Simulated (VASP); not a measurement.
# V: relaxation of cell and atoms with LDA

V:

```
V
1.0
    -1.49861    1.49861    1.49861
     1.49861   -1.49861    1.49861
     1.49861    1.49861   -1.49861
V
1
Direct
  0.00000 0.00000 0.00000
```

* Program: VASP 6.6.1
* Task: relaxation of cell and atoms
* Functional: LDA
* Potentials or basis: VASP PAW LDA potentials, release 64 (V_sv)
* Cutoff: 500 eV
* k mesh: 20 × 20 × 20
* Occupations: gaussian, width 0.1 eV
* Spin: no spin polarisation
* Dipole correction: no
* Further INCAR settings: ALGO = Normal; EDIFF = 1e-07; IBRION = 2; EDIFFG = -0.005; NSW = 70; ISIF = 3

```yaml
Relaxed_volume: 12.57 Å³/atom
Relaxed_cell: a = 2.537 Å, b = 2.537 Å, c = 2.537 Å, α = 109.47°, β = 109.47°, γ = 109.47°
Space_group_after_relaxing_to_0.1_Å: Im-3m (No. 229)
Energy_gained_by_relaxing: 38.0 meV/atom
Ionic_steps: 4
Pressure_after_relaxing: 0.0 GPa
Band_gap_on_the_k_mesh: zero (an odd number of electrons rules out a gap without spin polarisation)
```

The path:
```
step  energy change (eV)  largest force (eV/Å)  pressure (GPa)  volume (Å³)
   1              0.0000                0.0000          -12.87        13.46
   2              0.0347                0.0000           22.72        11.46
   3             -0.0379                0.0000           -0.33        12.58
   4             -0.0380                0.0000           -0.02        12.57
```

Final structure:
```
V
1.0
    -1.46456    1.46456    1.46456
     1.46456   -1.46456    1.46456
     1.46456    1.46456   -1.46456
V
1
Cartesian
  0.0000 0.0000 0.0000
```

Levels at points of the mesh, in eV from the Fermi level:
| k point | band 4 | band 5 | band 6 | band 7 | band 8 | band 9 |
| --- | --- | --- | --- | --- | --- | --- |
| (0.00, 0.00, 0.00) | -36.46 | -6.65 | 0.40 | 0.40 | 0.40 | 2.57 |
| (0.50, 0.00, 0.00) | -36.48 | -3.42 | -1.30 | 2.01 | 2.60 | 2.98 |
| (0.50, 0.50, 0.50) | -37.24 | -3.35 | -3.35 | 4.07 | 4.07 | 4.07 |

Run time: 58 s on 1 thread of Intel(R) Xeon(R) Processor (Emerald Rapids) (shared host), peak memory 0.15 GiB.

LDA usually gives volumes a few per cent too small. Zero-point motion and thermal expansion aren't in these numbers.
